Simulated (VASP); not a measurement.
Wanted: the native input for a VASP 6.6.1 run.

| Property | Result |
| --- | --- |
| Task | single point |
| Functional | LDA |
| Potentials or basis | VASP PAW LDA potentials, release 64 (Zn, S) |
| Cutoff | 520 eV |
| k mesh | 10 × 10 × 10 |
| Occupations | gaussian, width 0.05 eV |
| Spin | no spin polarisation |
| Dipole correction | no |
| Further INCAR settings | ALGO = Normal; EDIFF = 1e-06; NBANDS = 16 |

The structure of ZnS lies in POSCAR:

```
ZnS
1.0
    0.0000000000      2.7046500000      2.7046500000
    2.7046500000      0.0000000000      2.7046500000
    2.7046500000      2.7046500000      0.0000000000
Zn S
1 1
Direct
    0.0000000000      0.0000000000      0.0000000000
    0.7336599287      0.7500000000      0.7500000000
```

This cell differs from its parent crystal: all S atoms moved +0.062 Å, as atom 2 towards its neighbour atom 2 (S) at 3.825 Å.

These files were run (other wordings do the same):

INCAR

```
SYSTEM = ZnS
ALGO = Normal
EDIFF = 1E-6
ENCUT = 520
GGA = CA
ISIF = 2
ISMEAR = 0
LASPH = .TRUE.
LCHARG = .TRUE.
LELF = .TRUE.
LREAL = .FALSE.
LVHAR = .TRUE.
LWAVE = .FALSE.
NBANDS = 16
NELM = 80
PREC = Accurate
SIGMA = 0.05
```

KPOINTS

```
k-points
0
G
  10 10 10
  0 0 0
```

Potentials or basis: VASP PAW LDA potentials, release 64 (Zn, S).

Launch:

```console
$ cat potpaw_LDA.64/Zn/POTCAR potpaw_LDA.64/S/POTCAR > POTCAR
$ mpirun -np 1 vasp_std > vasp.out
```

It gave:

The pressure is -4.4 GPa and the largest force is 0.343 eV/Å. The band gap on the k mesh is 1.83 eV.

Caveat: the cell differs from its parent crystal (all S atoms moved +0.062 Å, as atom 2 towards its neighbour atom 2 (S) at 3.825 Å); the cell stands under tension.

It took 53 s on 1 thread of Intel(R) Xeon(R) 6975P-C (Granite Rapids) (shared host), peak memory 0.27 GiB.
